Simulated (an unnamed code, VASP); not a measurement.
# HfO2 in VASP and in the unnamed code

Contents of POSCAR:

```
HfO2
1.0
    3.6258280152      0.0000000000      0.0000000000
    0.0000000000      3.6258280152      0.0000000000
    0.0000000000      0.0000000000      5.0629942246
Hf O
2 4
Direct
    0.5000000000      0.5000000000      0.5000000000
    0.0000000000      0.0000000000      0.0000000000
    0.0000000000      0.5000000000      0.6961635346
    0.5000000000      0.0000000000      0.8038364654
    0.5000000000      0.0000000000      0.3038364654
    0.0000000000      0.5000000000      0.1961635346
```

Contents of INCAR.step1:

```
PREC = Accurate ; ENCUT = 520
ISMEAR = 0 ; SIGMA = 0.05
LREAL = F ; LASPH = T
NELM = 60 ; NBANDS = 31
GGA = PE ; ALGO = Normal
EDIFF = 1E-4 ; LWAVE = T
LCHARG = F
```

Contents of INCAR.step2:

```
PREC = Accurate ; ENCUT = 520
EDIFF = 1E-6 ; ISMEAR = 0
SIGMA = 0.05 ; LREAL = F
LASPH = T ; NELM = 60
ALGO = Normal ; ISIF = 2
LWAVE = F ; LCHARG = F
METAGGA = R2SCAN ; LMIXTAU = T
NBANDS = 31 ; ISTART = 1
```

File KPOINTS:

```
Automatic mesh
0
Gamma
  8 8 6
```

Input for the unnamed code:

```yaml
crystal:
  lattice:
    - [3.6258280152, 0.0, 0.0]
    - [0.0, 3.6258280152, 0.0]
    - [0.0, 0.0, 5.0629942246]
  atoms:
    - { symbol: Hf, position: [0.5, 0.5, 0.5] }
    - { symbol: Hf, position: [0.0, 0.0, 0.0] }
    - { symbol: O, position: [0.0, 0.5, 0.6961635346] }
    - { symbol: O, position: [0.5, 0.0, 0.8038364654] }
    - { symbol: O, position: [0.5, 0.0, 0.3038364654] }
    - { symbol: O, position: [0.0, 0.5, 0.1961635346] }
basis:
  ecutwfc: 500
kpoints:
  mp_grid: { grid: [8, 8, 6] }
hamiltonian:
  xc: r2scan
scf:
  occupations: { method: gaussian, width: 0.05 }
output:
  forces: true
  stress: true
  eigenvalues: true
  write_density: true
  write_potential: true
  elf: true
  volumetric_format: npy
```

Alike in both runs: task single point; functional r2SCAN; k mesh 8 × 8 × 6; occupations gaussian, width 0.05 eV; no spin polarisation.

|  | VASP | unnamed code |
| --- | --- | --- |
| version | VASP 6.6.1 | unnamed code |
| potentials or method | VASP PAW PBE potentials, release 64 (Hf_pv, O) | scalar-relativistic, plane waves, PAW |
| plane-wave cutoff (eV) | 520 | 500 |
| valence electrons in the cell | 44 | 76 |

```tsv
	VASP	unnamed code	unnamed code less VASP
gap on the k mesh at the Fermi level (eV)	4.76	4.80	+0.036
least direct gap on the mesh (eV)	4.83	4.86	+0.029
pressure (GPa)	-4.5	-0.9	+3.59
traceless stress, the component that is largest in VASP (GPa)	10.50	10.14	-0.355
rms of the force components (eV/Å)	0.030	0.059	+0.0294
```

VASP's potentials were made for PBE, not for r2SCAN. Atom by atom the forces differ by 0.029 eV/Å (rms over components). With one functional, cell and mesh, what is left measures potentials, basis and numerics. VASP's potentials hold 44 valence electrons a cell and the unnamed code's 76, so a difference there can come from the potentials and not from the codes.

Neither program's run includes spin-orbit coupling.

How long it took:

- unnamed code: 45 s of wall time on 1 thread of an Intel Xeon at 2.5 GHz (Skylake/Cascade Lake), started by `dft run input.yaml --threads 1 --pin off --max-ram 2560MiB --backend cpu --events-out ev --progress --plain --runs-dir out`.

Each run was timed once on a host shared with other jobs, which can slow it. A run may also have computed things that aren't shown. The unnamed code was a development build.
